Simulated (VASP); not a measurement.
Input of a VASP 6.6.1 run:

Contents of INCAR:

```
SYSTEM = VGe3
PREC = Accurate
ENCUT = 500
EDIFF = 1E-6
ISMEAR = 0
SIGMA = 0.1
LREAL = .FALSE.
LASPH = .TRUE.
NELM = 200
ALGO = Normal
ISIF = 2
LWAVE = .FALSE.
LCHARG = .TRUE.
ISPIN = 2
MAGMOM = 2 0 0 0
LORBIT = 11
LMAXMIX = 4
GGA = PE
LELF = .TRUE.
LVHAR = .TRUE.
NBANDS = 40
GGA_COMPAT = .FALSE.
```

File KPOINTS:

```
Automatic mesh
0
G
  6 6 6
  0 0 0
```

POSCAR

```
VGe3
1.0
    0.0000000000      3.0720893812      3.0720893812
    3.0720893812      0.0000000000      3.0720893812
    3.0720893812      3.0720893812      0.0000000000
V Ge
1 3
Direct
    0.0000000000      0.0000000000      0.0000000000
    0.5000000000      0.5000000000      0.5000000000
    0.2500000000      0.2500000000      0.2500000000
    0.7500000000      0.7500000000      0.7500000000
```

Potentials or basis: VASP PAW PBE potentials, release 64 (V_sv, Ge_d).

Run with:

```bash
$ cat potpaw_PBE.64/V_sv/POTCAR potpaw_PBE.64/Ge_d/POTCAR > POTCAR
$ mpirun -np 1 vasp_std > vasp.out
```

Estimate the pressure.

23.9 GPa.

Predict the net moment.

2.80 μB per cell.

Estimate the site moments.

V +2.19; Ge +0.04, +0.05 μB.

The PBE single point behind this (4 atoms in its input) took 94 s (wall time) on one MPI rank of Intel Xeon 6975P-C (Granite Rapids). The host was shared with other jobs.
